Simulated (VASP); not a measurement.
WS2: single point with PBEsol

WS2, a slab with vacuum:

```
S W
1.0
     3.17438    0.00000    0.00000
    -1.58719    2.74909    0.00000
     0.00000    0.00000   24.94000
S W
2 1
Direct
  0.66667 0.33333 0.30954
  0.66667 0.33333 0.43440
  0.33333 0.66667 0.37195
```

```
Program             : VASP 6.6.1
Task                : single point
Functional          : PBEsol
Potentials or basis : VASP PAW PBE potentials, release 64 (S, W_sv)
Cutoff              : 400 eV
k mesh              : 12 × 12 × 1
Occupations         : gaussian, width 0.04 eV
Spin                : no spin polarisation
```

- Largest force: 0.021 eV/Å
- Band gap on the k mesh: 1.81 eV

Forces on the atoms (eV/Å):
```
S    0.000  0.000 -0.021
S    0.000  0.000 -0.001
W    0.000  0.000  0.021
```

Levels at points of the mesh, in eV from the valence-band top:
| k point | band 11 | band 12 | band 13 | band 14 | band 15 | band 16 |
| --- | --- | --- | --- | --- | --- | --- |
| (0.00, 0.00, 0.00) | -1.64 | -1.64 | -0.01 | 2.93 | 2.93 | 3.14 |
| (0.50, 0.00, 0.00) | -2.10 | -1.26 | -0.93 | 2.88 | 3.35 | 4.09 |

Wall time 5.4 min on 1 thread of AMD EPYC 7R43 64-Core Processor (Zen 3) (shared host), peak memory 0.26 GiB.

Caveat: the PAW data sets were made with another functional, which shifts forces and pressure a little; spin-orbit coupling is left out, which moves the levels of the heavy elements.
